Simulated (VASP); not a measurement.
# SiC62 (a cell with a defect) in VASP: single point with PBE+D3(BJ)

Aim: the single point of SiC62 (a cell with a defect) with PBE+D3(BJ).

Program: VASP 6.6.1. These are calculated values, not measurements. Logs are shortened: lines on timing, memory, paths and dates and some standing lists are left out, and cuts for length are marked.

## Step 1: The cell of the first run

The cell holds a defect, 63 atoms: a = 7.140 Å, b = 7.140 Å, c = 7.140 Å, α = 90.00°, β = 90.00°, γ = 90.00°.

## Step 2: Single point, PBE+D3(BJ), collinear spin

The input, INCAR:

```
SYSTEM = SiC62
PREC = Accurate
ENCUT = 520
EDIFF = 1E-7
ISMEAR = 0
SIGMA = 0.05
LREAL = Auto
LASPH = .TRUE.
NELM = 150
ALGO = Normal
ISIF = 2
LWAVE = .FALSE.
LCHARG = .FALSE.
ISPIN = 2
MAGMOM = 0 0 0 0 0 0 0 0 0 0 0 0 0 0 0 0 0 0 0 0 0 0 0 0 0 0 0 0 0 0 0 0 0 0 0 0 0 0 0 0 0 0 0 0 0 0 0 0 0 0 0 0 0 0 0 0 0 0 0 0 0 0 1
LORBIT = 11
GGA = PE
IVDW = 12
NELECT = 251.0
NBANDS = 167
KPAR = 2
NCORE = 2
```

The input, KPOINTS:

```
Automatic mesh
0
G
  2 2 2
  0 0 0
```

The input, POSCAR:

```
SiC62
1.0
    7.1400000000      0.0000000000      0.0000000000
    0.0000000000      7.1400000000      0.0000000000
    0.0000000000      0.0000000000      7.1400000000
C Si
62 1
Direct
    0.4991771429      0.0032537709     -0.0036856281
    0.6237711017      0.1266944357      0.1197835275
    0.7503936207      0.2506910244     -0.0033887344
    0.8764023178      0.3723223449      0.1226292799
    0.7523101930      0.0023101930      0.2346320496
    0.8700118470      0.1200118470      0.3715409640
    0.0006910244      0.0003936207     -0.0033887344
    0.1223223449      0.1264023178      0.1226292799
    0.2498416604      0.2515075599     -0.0001583396
    0.3758832102      0.3768910393      0.1258832102
    0.5014811441      0.5029989512      0.0029989512
    0.6383797724      0.6206702740      0.1206702740
    0.7532537709      0.7491771429     -0.0036856281
    0.8766944357      0.8737711017      0.1197835275
    0.2463143719      0.0032537709      0.2491771429
    0.3697835275      0.1266944357      0.3737711017
    0.4989811856      0.2503581971      0.2489811856
    0.6239635866      0.3726785743      0.3739635866
    0.7532537709      0.4963143719      0.2491771429
    0.8766944357      0.6197835275      0.3737711017
    0.4846320496      0.0023101930      0.5023101930
    0.6215409640      0.1200118470      0.6200118470
    0.7472034258      0.2461577012      0.4972034258
    0.8731479053      0.3715406829      0.6231479053
    0.7472034258     -0.0027965742      0.7461577012
    0.8731479053      0.1231479053      0.8715406829
    0.0015075599      0.4998416604     -0.0001583396
    0.1268910393      0.6258832102      0.1258832102
    0.2529989512      0.7514811441      0.0029989512
    0.3706702740      0.8883797724      0.1206702740
   -0.0008159585      0.2491840415      0.2482657455
    0.1238439299      0.3738439299      0.3747257933
    0.2529989512      0.5029989512      0.2514811441
    0.3706702740      0.6206702740      0.3883797724
   -0.0038422988     -0.0027965742      0.4972034258
    0.1215406829      0.1231479053      0.6231479053
    0.2466112656      0.2506910244      0.5003936207
    0.3726292799      0.3723223449      0.6264023178
    0.4991771429      0.4963143719      0.5032537709
    0.6237711017      0.6197835275      0.6266944357
    0.7523101930      0.7346320496      0.5023101930
    0.8700118470      0.8715409640      0.6200118470
    0.2466112656      0.0003936207      0.7506910244
    0.3726292799      0.1264023178      0.8723223449
    0.4982657455      0.2491840415      0.7491840415
    0.6247257933      0.3738439299      0.8738439299
    0.7503936207      0.4966112656      0.7506910244
    0.8764023178      0.6226292799      0.8723223449
    0.0003581971      0.7489811856      0.2489811856
    0.1226785743      0.8739635866      0.3739635866
    0.0006910244      0.4966112656      0.5003936207
    0.1223223449      0.6226292799      0.6264023178
    0.2463143719      0.7491771429      0.5032537709
    0.3697835275      0.8737711017      0.6266944357
   -0.0014110999      0.2485889001      0.7485889001
    0.1244415392      0.3744415392      0.8744415392
    0.2498416604      0.4998416604      0.7515075599
    0.3758832102      0.6258832102      0.8768910393
    0.4989811856      0.7489811856      0.7503581971
    0.6239635866      0.8739635866      0.8726785743
   -0.0008159585      0.7482657455      0.7491840415
    0.1238439299      0.8747257933      0.8738439299
    0.5616415081      0.8116415081      0.3116415081
```

Potentials or basis: VASP PAW PBE potentials, release 64 (C, Si).

Started as:

```bash
> cat potpaw_PBE.64/C/POTCAR potpaw_PBE.64/Si/POTCAR > POTCAR
> mpirun -np 4 vasp_std > vasp.out
```

OUTCAR:

```text
SYSTEM = SiC62
   PREC = Accurate
   ENCUT = 520
   EDIFF = 1E-7
   ISMEAR = 0
   LREAL = Auto
   LASPH = .TRUE.
   NELM = 150
   ISIF = 2
   ISPIN = 2
   LORBIT = 11
   GGA = PE
   IVDW = 12
   NELECT = 251.0
 IVDW          = 12

 ion  position               nearest neighbor table
   1  0.499  0.003  0.996-  30 1.52   2 1.53  44 1.54  60 1.56
   2  0.624  0.127  0.120-   5 1.52   1 1.53   3 1.54  17 1.56
   3  0.750  0.251  0.997-  46 1.53   4 1.54   2 1.54  26 1.55
   4  0.876  0.372  0.123-  31 1.53   3 1.54  19 1.54  27 1.55
   5  0.752  0.002  0.235-   2 1.52  14 1.52   6 1.54  63 2.00
   6  0.870  0.120  0.372-   5 1.54  23 1.54  35 1.54  31 1.57
[... 54 lines left out ...]
  61  0.999  0.748  0.749-  48 1.53  52 1.53  62 1.55  42 1.57
  62  0.124  0.875  0.874-   7 1.53  43 1.53  61 1.55  29 1.57
  63  0.562  0.812  0.312-   5 2.00  21 2.00  41 2.00  30 2.00  34 2.00  12 2.00

  LATTYP: Found a simple cubic cell.
 ALAT       =     7.1400000000

  Lattice vectors:

 A1 = (   7.1400000000,   0.0000000000,   0.0000000000)
 A2 = (   0.0000000000,   7.1400000000,   0.0000000000)
 A3 = (   0.0000000000,   0.0000000000,   7.1400000000)

Analysis of symmetry for initial positions (statically):
=====================================================================
 Subroutine PRICEL returns:
 Original cell was already a primitive cell.

 Routine SETGRP: Setting up the symmetry group for a
 simple cubic supercell.

 Subroutine GETGRP returns: Found  6 space group operations
 (whereof  1 operations were pure point group operations)
 out of a pool of 48 trial point group operations.

The static configuration has the point symmetry C_1 .
 The point group associated with its full space group is C_3v.

Analysis of symmetry for dynamics (positions and initial velocities):
=====================================================================
 Subroutine PRICEL returns:
 Original cell was already a primitive cell.

 Routine SETGRP: Setting up the symmetry group for a
 simple cubic supercell.

 Subroutine GETGRP returns: Found  6 space group operations
 (whereof  1 operations were pure point group operations)
 out of a pool of 48 trial point group operations.

The dynamic configuration has the point symmetry C_1 .
 The point group associated with its full space group is C_3v.

Analysis of structural, dynamic, and magnetic symmetry:
=====================================================================
 Subroutine PRICEL returns:
 Original cell was already a primitive cell.

 Routine SETGRP: Setting up the symmetry group for a
 simple cubic supercell.

 Subroutine GETGRP returns: Found  6 space group operations
 (whereof  1 operations were pure point group operations)
 out of a pool of 48 trial point group operations.

The overall configuration has the point symmetry C_1 .
 The point group associated with its full space group is C_3v.

 Subroutine INISYM returns: Found  6 space group operations
 (whereof  1 operations are pure point group operations),
 and found     1 'primitive' translations

----------------------------------------------------------------------------------------

                                     Primitive cell

  volume of cell :     363.9943

  direct lattice vectors                    reciprocal lattice vectors
     7.140000000  0.000000000  0.000000000     0.140056022  0.000000000  0.000000000
     0.000000000  7.140000000  0.000000000     0.000000000  0.140056022  0.000000000
     0.000000000  0.000000000  7.140000000     0.000000000  0.000000000  0.140056022

  length of vectors
     7.140000000  7.140000000  7.140000000     0.140056022  0.140056022  0.140056022

  position of ions in fractional coordinates (direct lattice)
     0.499177143  0.003253771  0.996314372
     0.623771102  0.126694436  0.119783527
     0.750393621  0.250691024  0.996611266
[... 172 lines left out ...]
   LNONCOLLINEAR =      F non collinear calculations
   LSORBIT =      F    spin-orbit coupling
   LASPH  =      T    aspherical Exc in radial PAW
   ENCUT  =  520.0 eV  38.22 Ry    6.18 a.u.  13.28 13.28 13.28*2*pi/ulx,y,z
   NELM   =    150;   NELMIN=  2; NELMDL= -5     # of ELM steps
   EDIFF  = 0.1E-06   stopping-criterion for ELM
   LREAL  =      T    real-space projection
   EDIFFG = 0.1E-05   stopping-criterion for IOM
   NSW    =      0    number of steps for IOM
   IBRION =     -1    ionic relax: 0-MD 1-quasi-New 2-CG
   NFREE  =      0    steps in history (QN), initial steepest desc. (CG)
   ISIF   =      2    stress and relaxation
   ISYM   =      2    0-nonsym 1-usesym 2-fastsym
   POTIM  = 0.5000    time-step for ionic-motion
   TEBEG  =    0.0;   TEEND  =   0.0 temperature during run
   PSTRESS=    0.0 pullay stress
   NELECT =     251.0000    total number of electrons
   NUPDOWN=      -1.0000    fix difference up-down
   EMIN   =  10.00;   EMAX   =-10.00  energy-range for DOS
   EFERMI =   0.00;   METHOD = LEGACY
   ISMEAR =     0;   SIGMA  =   0.05  broadening in eV -4-tet -1-fermi 0-gaus
   EFERMI_NEDOS =   21; number of points for ismear=-14 and -15
   IALGO  =     38    algorithm
   IMIX   =      4    mixing-type and parameters
     AMIX     =   0.40;   BMIX     =  1.00
     AMIX_MAG =   1.60;   BMIX_MAG =  1.00
  volume/ion in A,a.u.               =       5.78        38.99
  Fermi-wavevector in a.u.,A,eV,Ry     =   1.446332  2.733170 28.461687  2.091875
  Thomas-Fermi vector in A             =   2.564412
   LORBIT       =     11    0 simple, 1 ext, 2 COOP (PROOUT), +10 PAW based schemes
   GGA     = PE    functional components
   LHFCALC =     F    Hartree Fock is set to
   AEXX    =    0.0000 exact exchange contribution
   IVDW    =    12    specifies the selected vdW correction
   LEPSILON=     F    determine dielectric tensor
   LRPA    =     F    only Hartree local field effects (RPA)
 spin polarized calculation
 Gauss-broadening in eV      SIGMA  =   0.05
  energy-cutoff  :      520.00
  volume of cell :      363.99
 maximum number of plane-waves:      9808
 NGX is ok and might be reduce to    54

 number of electron     250.9999995 magnetization       0.4990500

 Free energy of the ion-electron system (eV)
  ---------------------------------------------------
  ext. energy  EPLUGINS =         0.00000000
  ---------------------------------------------------
  free energy    TOTEN  =      -573.48053440 eV

  energy without entropy =     -573.47183000  energy(sigma->0) =     -573.47618220

 E-fermi :   9.7085     XC(G=0): -13.1851

 val. band max:        9.7084733480   @ k =   0.5000   0.5000   0.0000
 cond. band min:       9.7426889241   @ k =   0.5000   0.0000   0.0000
 fundamental gap:      0.0342155761
 Fermi energy:         9.7085469060

 spin component 1

 k-point     1 :       0.0000    0.0000    0.0000
  band No.  band energies     occupation
      1     -11.6382      1.00000
      2      -9.5308      1.00000
      3      -9.5308      1.00000
      4      -9.4289      1.00000
      5      -9.4289      1.00000
      6      -9.1927      1.00000
[... 549 lines left out ...]
    136      15.7966      0.00000
    137      15.7966      0.00000
 Fermi energy:         9.7085469060

 spin component 2

 k-point     1 :       0.0000    0.0000    0.0000
  band No.  band energies     occupation
      1     -11.6292      1.00000
      2      -9.5189      1.00000
      3      -9.5189      1.00000
      4      -9.4229      1.00000
      5      -9.4229      1.00000
      6      -9.1850      1.00000
[... 549 lines left out ...]
    136      15.8073      0.00000
    137      15.8073      0.00000
 [bands above 137 left out]

------------------------ aborting loop because EDIFF is reached ----------------------------------------

 Edisp (eV)  -12.34049

 E8    (eV) :    -3.6074

  FORCE on cell =-STRESS in cart. coord.  units (eV):
  Direction    XX          YY          ZZ          XY          YZ          ZX
  --------------------------------------------------------------------------------------
  -------------------------------------------------------------------------------------
  Total     -15.30658   -15.30658   -15.30658   -12.23563   -12.23563   -12.23563
  in kB     -67.37430   -67.37430   -67.37430   -53.85700   -53.85700   -53.85700
  external pressure =      -67.37 kB  Pullay stress =        0.00 kB

 VOLUME and BASIS-vectors are now :
 -----------------------------------------------------------------------------
  energy-cutoff  :      520.00
  volume of cell :      363.99
      direct lattice vectors                 reciprocal lattice vectors
     7.140000000  0.000000000  0.000000000     0.140056022  0.000000000  0.000000000
     0.000000000  7.140000000  0.000000000     0.000000000  0.140056022  0.000000000
     0.000000000  0.000000000  7.140000000     0.000000000  0.000000000  0.140056022

 POSITION                                       TOTAL-FORCE (eV/Angst)
 -----------------------------------------------------------------------------------
      3.56412      0.02323      7.11368         0.021207     -0.008485     -0.021759
      4.45373      0.90460      0.85525        -0.002305      0.019427     -0.007889
      5.35781      1.78993      7.11580        -0.001587     -0.017381     -0.005838
      6.25751      2.65838      0.87557         0.006625      0.018316     -0.009916
      5.37149      0.01649      1.67527        -0.001599     -0.001599      0.024675
      6.21188      0.85688      2.65280         0.011541      0.011541     -0.009613
[... 55 lines left out ...]
      0.88425      6.24554      6.23925         0.012040     -0.003359      0.012040
      4.01012      5.79512      2.22512        -0.012614     -0.012614     -0.012614
 -----------------------------------------------------------------------------------
    total drift:                                0.018408      0.018408      0.018402

  FREE ENERGIE OF THE ION-ELECTRON SYSTEM (eV)
  ---------------------------------------------------
  free  energy   TOTEN  =      -585.8210288069 eV

  energy  without entropy=     -585.8123244057  energy(sigma->0) =     -585.81667661

 total charge

# of ion       s       p       d       tot
------------------------------------------
    1        0.833   1.746   0.000   2.579
    2        0.833   1.746   0.000   2.578
    3        0.832   1.743   0.000   2.575
    4        0.832   1.743   0.000   2.575
    5        0.842   1.712   0.000   2.554
    6        0.827   1.720   0.000   2.547
[... 55 lines left out ...]
   62        0.830   1.733   0.000   2.563
   63        0.693   1.023   0.000   1.716
--------------------------------------------------
tot         52.230 108.581   0.000 160.811

 magnetization (x)

# of ion       s       p       d       tot
------------------------------------------
    1       -0.000   0.001   0.000   0.001
    2       -0.000   0.001   0.000   0.001
    3        0.000   0.003   0.000   0.003
    4        0.000   0.003   0.000   0.004
    5        0.004   0.034   0.000   0.038
    6       -0.000  -0.001   0.000  -0.001
[... 55 lines left out ...]
   62        0.000   0.004   0.000   0.004
   63       -0.002  -0.007   0.000  -0.009
--------------------------------------------------
tot          0.027   0.289   0.000   0.316
```

Run time: 4.3 min. Hardware: 4 MPI ranks of Intel Xeon Platinum 8259CL at 2.50GHz (Skylake/Cascade Lake), shared host; peak memory 0.49 GiB.

What came out:

```yaml
Free_energy: -585.8210 eV
Largest_force: 0.038 eV/Å
Net_moment: 0.50 μB per cell
Site_moments: C +0.00, +0.04, -0.00 (each value once); Si -0.01 μB
Valence_electrons_inside_the_program's_atomic_spheres: C 2.58, 2.55, 2.56, 2.57 (each value once); Si 1.72
Dispersion_energy_per_atom: -0.196 eV
```

Forces in eV/Å, atoms in the order of the input:
```
C    0.021 -0.008 -0.022
C   -0.002  0.019 -0.008
C   -0.002 -0.017 -0.006
C    0.007  0.018 -0.010
C   -0.002 -0.002  0.025
C    0.012  0.012 -0.010
C   -0.017 -0.002 -0.006
C    0.018  0.007 -0.010
C    0.008 -0.008  0.008
C   -0.019 -0.007 -0.019
C    0.015  0.000  0.000
C   -0.017  0.005  0.005
C   -0.008  0.021 -0.022
C    0.019 -0.002 -0.008
C   -0.022 -0.008  0.021
C   -0.008  0.019 -0.002
C    0.015 -0.032  0.015
C    0.009  0.024  0.009
C   -0.008 -0.022  0.021
C    0.019 -0.008 -0.002
C    0.025 -0.002 -0.002
C   -0.010  0.012  0.012
C   -0.019  0.004 -0.019
C    0.006  0.000  0.006
C   -0.019 -0.019  0.004
C    0.006  0.006  0.000
C   -0.008  0.008  0.008
C   -0.007 -0.019 -0.019
C    0.000  0.015  0.000
C    0.005 -0.017  0.005
C   -0.015 -0.015  0.015
C    0.012  0.012 -0.003
C    0.000  0.000  0.015
C    0.005  0.005 -0.017
C    0.004 -0.019 -0.019
C    0.000  0.006  0.006
C   -0.006 -0.017 -0.002
C   -0.010  0.018  0.007
C    0.021 -0.022 -0.008
C   -0.002 -0.008  0.019
C   -0.002  0.025 -0.002
C    0.012 -0.010  0.012
C   -0.006 -0.002 -0.017
C   -0.010  0.007  0.018
C    0.015 -0.015 -0.015
C   -0.003  0.012  0.012
C   -0.002 -0.006 -0.017
C    0.007 -0.010  0.018
C   -0.032  0.015  0.015
C    0.024  0.009  0.009
C   -0.017 -0.006 -0.002
C    0.018 -0.010  0.007
C   -0.022  0.021 -0.008
C   -0.008 -0.002  0.019
C    0.002  0.002  0.002
C   -0.003 -0.003 -0.003
C    0.008  0.008 -0.008
C   -0.019 -0.019 -0.007
C    0.015  0.015 -0.032
C    0.009  0.009  0.024
C   -0.015  0.015 -0.015
C    0.012 -0.003  0.012
Si  -0.013 -0.013 -0.013
```

Caveat: the k points lie up to 0.44 Å⁻¹ apart; the cell carries a net charge on a neutralising background, which shifts energy and pressure; the cell is charged against a uniform background, so pressure and absolute levels hang on convention.
